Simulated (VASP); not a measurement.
# GaP (R-3m) in VASP: notebook

GaP is run at these levels: PBEsol, LDA; tasks: single point.

Program: VASP 6.6.1. These are calculated values, not measurements. Logs are shortened: lines on timing, memory, paths and dates and some standing lists are left out, and cuts for length are marked.

## (1) The cell of the first run

The structure is trigonal, space group R-3m (No. 166). The conventional cell has a = 3.912 Å, b = 3.912 Å, c = 19.420 Å, α = 90.00°, β = 90.00°, γ = 120.00°. Within 3.2 Å of Ga (site symmetry 3m) lie 3 P at 2.42 Å and 1 Ga at 2.51 Å. P (site symmetry 3m) has 1 P at 2.23 Å and 3 Ga at 2.42 Å within 2.9 Å.

## (2) Single point, PBEsol (21.45 Å³/atom)

File INCAR:

```
ALGO     = Normal         # electronic algorithm
EDIFF    = 1E-6           # SCF threshold, eV
ENCUT    = 520            # plane-wave cutoff, eV
GGA      = PS             # functional
ISIF     = 2              # what is computed and relaxed
ISMEAR   = -1             # smearing method
LASPH    = T              # aspherical terms in the spheres
LCHARG   = T              # write CHGCAR
LELF     = T              # ELF
LREAL    = F              # projectors in reciprocal space
LVHAR    = T            
LWAVE    = F              # write WAVECAR
NBANDS   = 26             # bands
NELM     = 80             # most SCF steps
PREC     = Accurate       # precision mode
SIGMA    = 0.05           # smearing width, eV
```

File KPOINTS:

```
k-points
0
Gamma
  8 8 8
```

File POSCAR:

```
GaP
1.0
    1.9558832007      1.1292296924      6.4733994878
   -1.9558832007      1.1292296924      6.4733994878
    0.0000000000     -2.2584593848      6.4733994878
Ga P
2 2
Direct
    0.5646280000      0.5646280000      0.5646280000
    0.4353720000      0.4353720000      0.4353720000
    0.9426110000      0.9426110000      0.9426110000
    0.0573890000      0.0573890000      0.0573890000
```

Potentials or basis: VASP PAW PBE potentials, release 64 (Ga_d, P).

The run is started by

```sh
cat potpaw_PBE.64/Ga_d/POTCAR potpaw_PBE.64/P/POTCAR > POTCAR
mpirun -np 1 vasp_std > vasp.out
```

OUTCAR:

```text
EDIFF = 1E-6
   ENCUT = 520
   GGA = PS
   ISIF = 2
   ISMEAR = -1
   LASPH = T
   LREAL = F
   NELM = 80
   PREC = Accurate

 ion  position               nearest neighbor table
   1  0.565  0.565  0.565-   3 2.42   3 2.42   3 2.42   2 2.51
   2  0.435  0.435  0.435-   4 2.42   4 2.42   4 2.42   1 2.51
   3  0.943  0.943  0.943-   4 2.23   1 2.42   1 2.42   1 2.42
   4  0.057  0.057  0.057-   3 2.23   2 2.42   2 2.42   2 2.42

  LATTYP: Found a trigonal (rhomboedric) cell.
 ALAT       =     6.8560586142
 COS(alpha) =     0.8372328403

  Lattice vectors:

 A1 = (   1.9558832007,   1.1292296924,   6.4733994878)
 A2 = (  -1.9558832007,   1.1292296924,   6.4733994878)
 A3 = (   0.0000000000,  -2.2584593848,   6.4733994878)

Analysis of symmetry for initial positions (statically):
=====================================================================
 Subroutine PRICEL returns:
 Original cell was already a primitive cell.

 Routine SETGRP: Setting up the symmetry group for a
 trigonal (rhombohedral) supercell.

 Subroutine GETGRP returns: Found 12 space group operations
 (whereof 12 operations were pure point group operations)
 out of a pool of 12 trial point group operations.

The static configuration has the point symmetry D_3d.

Analysis of symmetry for dynamics (positions and initial velocities):
=====================================================================
 Subroutine PRICEL returns:
 Original cell was already a primitive cell.

 Routine SETGRP: Setting up the symmetry group for a
 trigonal (rhombohedral) supercell.

 Subroutine GETGRP returns: Found 12 space group operations
 (whereof 12 operations were pure point group operations)
 out of a pool of 12 trial point group operations.

The dynamic configuration has the point symmetry D_3d.

 Subroutine INISYM returns: Found 12 space group operations
 (whereof 12 operations are pure point group operations),
 and found     1 'primitive' translations

----------------------------------------------------------------------------------------

                                     Primitive cell

  volume of cell :      85.7845

  direct lattice vectors                    reciprocal lattice vectors
     1.955883201  1.129229692  6.473399488     0.255638987  0.147593238  0.051492780
    -1.955883201  1.129229692  6.473399488    -0.255638987  0.147593238  0.051492780
     0.000000000 -2.258459385  6.473399488     0.000000000 -0.295186476  0.051492780

  length of vectors
     6.856058614  6.856058614  6.856058614     0.299644059  0.299644059  0.299644059

  position of ions in fractional coordinates (direct lattice)
     0.564628000  0.564628000  0.564628000
     0.435372000  0.435372000  0.435372000
     0.942611000  0.942611000  0.942611000
     0.057389000  0.057389000  0.057389000

  ion indices of the primitive-cell ions
   primitive index   ion index
                 1           1
                 2           2
                 3           3
                 4           4

----------------------------------------------------------------------------------------

 KPOINTS: k-points

Automatic generation of k-mesh.
 Grid dimensions read from file:
 generate k-points for:    8    8    8

 Generating k-lattice:

  Cartesian coordinates                     Fractional coordinates (reciprocal lattice)
     0.031954873  0.018449155  0.006436597     0.125000000  0.000000000 -0.000000000
    -0.031954873  0.018449155  0.006436597     0.000000000  0.125000000 -0.000000000
     0.000000000 -0.036898309  0.006436597    -0.000000000 -0.000000000  0.125000000

  Length of vectors
     0.037455507  0.037455507  0.037455507

  Shift w.r.t. Gamma in fractional coordinates (k-lattice)
     0.000000000  0.000000000  0.000000000

 Subroutine IBZKPT returns following result:
 ===========================================

 Found     65 irreducible k-points:

 Following reciprocal coordinates:
            Coordinates               Weight
  0.000000  0.000000  0.000000      1.000000
  0.125000  0.000000 -0.000000      6.000000
  0.250000  0.000000 -0.000000      6.000000
  0.375000  0.000000 -0.000000      6.000000
  0.500000  0.000000 -0.000000      3.000000
  0.125000  0.125000 -0.000000      6.000000
[... 16 lines left out ...]
  0.250000  0.125000  0.125000      6.000000
  0.375000  0.125000  0.125000      6.000000
 [... further k-points ...]
   k-points           NKPTS =     65   k-points in BZ     NKDIM =     65   number of bands    NBANDS=     26
   number of dos      NEDOS =    301   number of ions     NIONS =      4
   total plane-waves  NPLWV = 157464
   dimension x,y,z NGX =    54 NGY =   54 NGZ =   54
   dimension x,y,z NGXF=   108 NGYF=  108 NGZF=  108
   ions per type =               2   2
   NGX,Y,Z   is equivalent  to a cutoff of  13.09, 13.09, 13.09 a.u.
   NGXF,Y,Z  is equivalent  to a cutoff of  26.19, 26.19, 26.19 a.u.
 SYSTEM =  unknown system
   PREC   = accura    normal or accurate (medium, high low for compatibility)
   ISTART =      0    job   : 0-new  1-cont  2-samecut
   ICHARG =      2    charge: 1-file 2-atom 10-const
   ISPIN  =      1    spin polarized calculation?
   LNONCOLLINEAR =      F non collinear calculations
   LSORBIT =      F    spin-orbit coupling
   LASPH  =      T    aspherical Exc in radial PAW
   ENCUT  =  520.0 eV  38.22 Ry    6.18 a.u.  12.75 12.75 12.75*2*pi/ulx,y,z
   NELM   =     80;   NELMIN=  2; NELMDL= -5     # of ELM steps
   EDIFF  = 0.1E-05   stopping-criterion for ELM
   LREAL  =      F    real-space projection
   EDIFFG = 0.1E-04   stopping-criterion for IOM
   NSW    =      0    number of steps for IOM
   IBRION =     -1    ionic relax: 0-MD 1-quasi-New 2-CG
   NFREE  =      0    steps in history (QN), initial steepest desc. (CG)
   ISIF   =      2    stress and relaxation
   ISYM   =      2    0-nonsym 1-usesym 2-fastsym
   POTIM  = 0.5000    time-step for ionic-motion
   TEBEG  =    0.0;   TEEND  =   0.0 temperature during run
   PSTRESS=    0.0 pullay stress
   NELECT =      36.0000    total number of electrons
   NUPDOWN=      -1.0000    fix difference up-down
   EMIN   =  10.00;   EMAX   =-10.00  energy-range for DOS
   EFERMI =   0.00;   METHOD = LEGACY
   ISMEAR =    -1;   SIGMA  =   0.05  broadening in eV -4-tet -1-fermi 0-gaus
   EFERMI_NEDOS =   21; number of points for ismear=-14 and -15
   IALGO  =     38    algorithm
   IMIX   =      4    mixing-type and parameters
     AMIX     =   0.40;   BMIX     =  1.00
     AMIX_MAG =   1.60;   BMIX_MAG =  1.00
  volume/ion in A,a.u.               =      21.45       144.73
  Fermi-wavevector in a.u.,A,eV,Ry     =   1.225668  2.316176 20.439503  1.502261
  Thomas-Fermi vector in A             =   2.360697
   LORBIT       =      0    0 simple, 1 ext, 2 COOP (PROOUT), +10 PAW based schemes
   GGA     = PS    functional components
   LHFCALC =     F    Hartree Fock is set to
   AEXX    =    0.0000 exact exchange contribution
   IVDW    =     0    specifies the selected vdW correction
   LEPSILON=     F    determine dielectric tensor
   LRPA    =     F    only Hartree local field effects (RPA)
 non-spin polarized calculation
  energy-cutoff  :      520.00
  volume of cell :       85.78
 maximum number of plane-waves:      2346
 NGX is ok and might be reduce to    54

 number of electron      36.0000009 magnetization

 Free energy of the ion-electron system (eV)
  ---------------------------------------------------
  ext. energy  EPLUGINS =         0.00000000
  ---------------------------------------------------
  free energy    TOTEN  =       -19.26364832 eV

  energy without entropy =      -19.26363965  energy(sigma->0) =      -19.26364398

 E-fermi :   4.7108     XC(G=0):  -9.7652

 val. band max:        4.3356407306   @ k =   0.0000   0.0000   0.0000
 cond. band min:       5.0692352064   @ k =   0.5000   0.5000  -0.0000
 fundamental gap:      0.7335944758
 Fermi energy:         4.7108055316

 k-point     1 :       0.0000    0.0000    0.0000
  band No.  band energies     occupation
      1     -10.3766      2.00000
      2     -10.2554      2.00000
      3     -10.2554      2.00000
      4     -10.2424      2.00000
      5     -10.2424      2.00000
      6     -10.1933      2.00000
[... 18 lines left out ...]
     25       8.6807      0.00000
     26      12.1170      0.00000

 k-point     2 :       0.1250    0.0000   -0.0000
  band No.  band energies     occupation
      1     -10.3735      2.00000
      2     -10.2722      2.00000
      3     -10.2537      2.00000
      4     -10.2507      2.00000
      5     -10.2364      2.00000
      6     -10.1958      2.00000
[... 18 lines left out ...]
     25       9.1953      0.00000
     26      12.2856      0.00000

 k-point     3 :       0.2500    0.0000   -0.0000
  band No.  band energies     occupation
      1     -10.3670      2.00000
      2     -10.3077      2.00000
      3     -10.2674      2.00000
      4     -10.2508      2.00000
      5     -10.2217      2.00000
      6     -10.2024      2.00000
[... 18 lines left out ...]
     25      10.4103      0.00000
     26      11.3613      0.00000

 k-point     4 :       0.3750    0.0000   -0.0000
  band No.  band energies     occupation
      1     -10.3620      2.00000
      2     -10.3386      2.00000
      3     -10.2804      2.00000
      4     -10.2490      2.00000
      5     -10.2093      2.00000
      6     -10.2072      2.00000
[... 18 lines left out ...]
     25      11.1005      0.00000
     26      11.2722      0.00000

 k-point     5 :       0.5000    0.0000   -0.0000
  band No.  band energies     occupation
      1     -10.3592      2.00000
      2     -10.3517      2.00000
      3     -10.2846      2.00000
      4     -10.2486      2.00000
      5     -10.2123      2.00000
      6     -10.2011      2.00000
[... 18 lines left out ...]
     25      10.6155      0.00000
     26      10.8982      0.00000

 k-point     6 :       0.1250    0.1250   -0.0000
  band No.  band energies     occupation
      1     -10.3734      2.00000
      2     -10.2703      2.00000
      3     -10.2544      2.00000
      4     -10.2519      2.00000
      5     -10.2361      2.00000
      6     -10.1958      2.00000
[... 427 lines left out ...]
 k-point    21 :       0.5000    0.5000   -0.0000
  band No.  band energies     occupation
      1     -10.3619      2.00000
      2     -10.3186      2.00000
      3     -10.3066      2.00000
      4     -10.2535      2.00000
      5     -10.2124      2.00000
      6     -10.2000      2.00000
[... 18 lines left out ...]
     25      13.0574      0.00000
     26      14.0292      0.00000

 k-point    22 :       0.1250    0.1250    0.1250
  band No.  band energies     occupation
      1     -10.3763      2.00000
      2     -10.2551      2.00000
      3     -10.2551      2.00000
      4     -10.2427      2.00000
      5     -10.2427      2.00000
      6     -10.1935      2.00000
[... 18 lines left out ...]
     25       8.7573      0.00000
     26      12.1742      0.00000

 k-point    23 :       0.2500    0.1250    0.1250
  band No.  band energies     occupation
      1     -10.3729      2.00000
      2     -10.2724      2.00000
      3     -10.2527      2.00000
      4     -10.2507      2.00000
      5     -10.2371      2.00000
      6     -10.1962      2.00000
[... 18 lines left out ...]
     25       9.1321      0.00000
     26      11.8865      0.00000

 k-point    24 :       0.3750    0.1250    0.1250
  band No.  band energies     occupation
      1     -10.3654      2.00000
      2     -10.3093      2.00000
      3     -10.2665      2.00000
      4     -10.2498      2.00000
      5     -10.2225      2.00000
      6     -10.2029      2.00000
[... 18 lines left out ...]
     25      10.0796      0.00000
     26      11.1976      0.00000

 [... further k-points ...]

------------------------ aborting loop because EDIFF is reached ----------------------------------------

  FORCE on cell =-STRESS in cart. coord.  units (eV):
  Direction    XX          YY          ZZ          XY          YZ          ZX
  --------------------------------------------------------------------------------------
  -------------------------------------------------------------------------------------
  Total       -2.2129143     -2.2129143     -2.1653046     -0.0000000     -0.0000000      0.0000000
  in kB      -41.3300864    -41.3300864    -40.4408917     -0.0000000     -0.0000000      0.0000000
  external PRESSURE =     -41.0336882 kB  Pullay stress =       0.0000000 kB

 VOLUME and BASIS-vectors are now :
 -----------------------------------------------------------------------------
  energy-cutoff  :      520.00
  volume of cell :       85.78
      direct lattice vectors                 reciprocal lattice vectors
     1.955883201  1.129229692  6.473399488     0.255638987  0.147593238  0.051492780
    -1.955883201  1.129229692  6.473399488    -0.255638987  0.147593238  0.051492780
     0.000000000 -2.258459385  6.473399488     0.000000000 -0.295186476  0.051492780

 POSITION                                       TOTAL-FORCE (eV/Angst)
 -----------------------------------------------------------------------------------
      0.00000      0.00000     10.96519         0.000000     -0.000000     -0.020902
      0.00000      0.00000      8.45501         0.000000      0.000000      0.020902
      0.00000      0.00000     18.30569         0.000000     -0.000000     -0.035102
      0.00000      0.00000      1.11451         0.000000      0.000000      0.035102
 -----------------------------------------------------------------------------------
    total drift:                                0.000000      0.000000      0.000000

  FREE ENERGIE OF THE ION-ELECTRON SYSTEM (eV)
  ---------------------------------------------------
  free  energy   TOTEN  =       -19.2636483227 eV

  energy  without entropy=      -19.2636396466  energy(sigma->0) =      -19.26364398
```

It took 4.3 min on 1 thread of AMD EPYC 9R45 (Zen 5), shared host; peak memory 0.42 GiB.

What came out:

```yaml
Free_energy: -19.2636 eV
Pressure: -4.1 GPa
Largest_force: 0.035 eV/Å
Band_gap_on_the_k_mesh: 0.73 eV (least direct gap 0.98 eV)
```

Forces in eV/Å, atoms in the order of the input:
```
Ga   0.000  0.000 -0.021
Ga   0.000  0.000  0.021
P    0.000  0.000 -0.035
P    0.000  0.000  0.035
```

Levels at points of the mesh, in eV from the valence-band top:
```
           k point  band 15  band 16  band 17  band 18  band 19  band 20  band 21  band 22
(0.00, 0.00, 0.00)    -1.76    -0.27     0.00     0.00     1.00     1.28     2.69     3.62
(0.50, 0.00, 0.00)    -4.40    -2.78    -2.65    -1.71     1.54     2.63     3.52     4.37
(0.50, 0.50, 0.00)    -3.73    -3.04    -1.19    -0.49     0.73     1.42     1.42     3.96
(0.50, 0.50, 0.50)    -1.68    -1.68    -0.24    -0.24     0.98     2.23     3.80     3.80
```

Caveat: the cell stands under tension; semilocal functionals underestimate gaps, and a narrow one can read as zero; the PAW data sets were made with another functional, which shifts forces and pressure a little. A k mesh can miss the band edges.

## (3) Single point, LDA (21.87 Å³/atom)

This run uses another cell than the first one, of 21.87 Å³/atom.

File INCAR:

```
SYSTEM = GaP
PREC     = Accurate       ! precision mode
ENCUT    = 520            ! plane-wave cutoff, eV
EDIFF    = 1E-6           ! SCF threshold, eV
ISMEAR   = -1             ! smearing method
SIGMA    = 0.05           ! smearing width, eV
LREAL    = .False.        ! projectors in reciprocal space
LASPH    = .True.         ! aspherical terms in the spheres
NELM     = 60             ! most SCF steps
ALGO     = Normal         ! electronic algorithm
ISIF     = 2              ! what is computed and relaxed
LWAVE    = .False.        ! write WAVECAR
LCHARG   = .False.        ! write CHGCAR
GGA      = CA             ! functional
NBANDS   = 26             ! bands
```

File KPOINTS:

```
regular mesh
0
Gamma
  8 8 8
  0 0 0
```

File POSCAR:

```
GaP
1.0
    1.9685840968      1.1365625582      6.5154357273
   -1.9685840968      1.1365625582      6.5154357273
    0.0000000000     -2.2731251164      6.5154357273
Ga P
2 2
Direct
    0.5646280000      0.5646280000      0.5646280000
    0.4353720000      0.4353720000      0.4353720000
    0.9426110000      0.9426110000      0.9426110000
    0.0573890000      0.0573890000      0.0573890000
```

Potentials or basis: VASP PAW LDA potentials, release 64 (Ga_d, P).

The run is started by

```sh
cat potpaw_LDA.64/Ga_d/POTCAR potpaw_LDA.64/P/POTCAR > POTCAR
mpirun -np 1 vasp_std > vasp.out
```

Wall time 3.9 min (1 thread of AMD EPYC 9R45 (Zen 5), shared host); peak memory 0.33 GiB.

Results (log left out):

```
Free energy            : -20.1960 eV
Pressure               : -6.9 GPa
Largest force          : 0.005 eV/Å
Band gap on the k mesh : 0.69 eV (least direct gap 0.86 eV)
```

Forces on the atoms (eV/Å):
```
Ga   0.000  0.000  0.000
Ga   0.000  0.000  0.000
P    0.000  0.000  0.005
P    0.000  0.000 -0.005
```

Stress tensor (GPa, compression positive):
```
-6.83  0.00  0.00
 0.00 -6.83  0.00
 0.00  0.00 -7.13
```

Levels at points of the mesh, in eV from the valence-band top:
```csv
k point,band 14,band 15,band 16,band 17,band 18,band 19,band 20,band 21,band 22,band 23
"(0.00, 0.00, 0.00)",-1.71,-1.71,-0.30,0.00,0.00,0.93,1.00,2.66,3.58,3.58
"(0.50, 0.00, 0.00)",-5.47,-4.30,-2.71,-2.61,-1.66,1.51,2.61,3.42,4.34,6.10
"(0.50, 0.50, 0.00)",-6.56,-3.65,-2.96,-1.15,-0.49,0.69,1.34,1.43,3.94,4.06
"(0.50, 0.50, 0.50)",-3.74,-1.63,-1.63,-0.24,-0.24,0.87,2.11,3.77,3.77,4.90
```

Caveat: the cell stands under tension; semilocal functionals underestimate gaps, and a narrow one can read as zero.

## (4) Single point, PBEsol (21.87 Å³/atom)

This run uses another cell than the first one, of 21.87 Å³/atom.

File INCAR:

```
SYSTEM = GaP
PREC = Accurate
ENCUT = 520
EDIFF = 1E-6
ISMEAR = -1
SIGMA = 0.05
LREAL = .FALSE.
LASPH = .TRUE.
NELM = 60
ALGO = Normal
ISIF = 2
LWAVE = .FALSE.
LCHARG = .FALSE.
GGA = PS
NBANDS = 26
```

File KPOINTS:

```
regular mesh
0
G
  8 8 8
  0 0 0
```

POSCAR is that of step 3.

Potentials or basis: VASP PAW PBE potentials, release 64 (Ga_d, P).

The run is started by

```sh
cat potpaw_PBE.64/Ga_d/POTCAR potpaw_PBE.64/P/POTCAR > POTCAR
mpirun -np 1 vasp_std > vasp.out
```

Run time: 3.9 min. Hardware: 1 thread of AMD EPYC 9R45 (Zen 5), shared host; peak memory 0.42 GiB.

Results (log left out):

| Item | Value |
| --- | --- |
| Free energy | -19.2149 eV |
| Pressure | -5.2 GPa |
| Largest force | 0.012 eV/Å |
| Band gap on the k mesh | 0.72 eV (least direct gap 0.93 eV) |

Forces on the atoms (eV/Å):
```
Ga   0.000  0.000  0.003
Ga   0.000  0.000 -0.003
P    0.000  0.000  0.012
P    0.000  0.000 -0.012
```

Stress tensor (GPa, compression positive):
```
-5.16  0.00  0.00
 0.00 -5.16  0.00
 0.00  0.00 -5.32
```

Levels at points of the mesh, in eV from the valence-band top:
```
           k point  band 16  band 17  band 18  band 19  band 20  band 21
(0.00, 0.00, 0.00)    -0.29     0.00     0.00     0.98     1.12     2.68
(0.50, 0.00, 0.00)    -2.72    -2.59    -1.66     1.54     2.64     3.46
(0.50, 0.50, 0.00)    -2.97    -1.16    -0.48     0.72     1.40     1.46
(0.50, 0.50, 0.50)    -1.64    -0.24    -0.24     0.93     2.17     3.80
```

Caveat: the cell stands under tension; semilocal functionals underestimate gaps, and a narrow one can read as zero; the PAW data sets were made with another functional, which shifts forces and pressure a little. A k mesh can miss the band edges.

[end of part 1 of 2]
